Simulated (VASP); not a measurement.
Input of a VASP 6.6.1 run:

INCAR

```
SYSTEM = Al2Ru
PREC = Accurate
ENCUT = 520
EDIFF = 1E-8
ISMEAR = 0
SIGMA = 0.01
LREAL = .False.
LASPH = .True.
NELM = 100
ALGO = Normal
ISIF = 2
LWAVE = .False.
LCHARG = .False.
GGA = PS
NBANDS = 29
IBRION = 8
NSW = 1
KPAR = 4
```

File KPOINTS:

```
regular mesh
0
Gamma
  10 10 10
  0 0 0
```

The input POSCAR:

```
Al2Ru
1.0
    0.0000000000      4.0183932347      4.4089283807
    2.3664660528      0.0000000000      4.4089283807
    2.3664660528      4.0183932347      0.0000000000
Al Ru
4 2
Direct
    0.0786061586      0.4213938414      0.0786061586
    0.4213938414      0.0786061586      0.4213938414
    0.1713938414      0.8286061586      0.1713938414
    0.8286061586      0.1713938414      0.8286061586
    0.7500000000      0.7500000000      0.7500000000
    0.5000000000      0.5000000000      0.5000000000
```

Potentials or basis: VASP PAW PBE potentials, release 64 (Al, Ru_pv).

Run with:

```bash
$ cat potpaw_PBE.64/Al/POTCAR potpaw_PBE.64/Ru_pv/POTCAR > POTCAR
$ mpirun -np 4 vasp_std > vasp.out
```

(1) Estimate the highest phonon frequency at Γ.

## Answers

(1) 459 cm⁻¹.

Caveat: the cell stands under pressure or tension, which shifts response properties.

Cost: the PBEsol phonon run behind this took 40 min of wall time on 4 MPI ranks of Intel Xeon Platinum 8124M (Skylake/Cascade Lake). The host was shared with other jobs, which can slow a run.
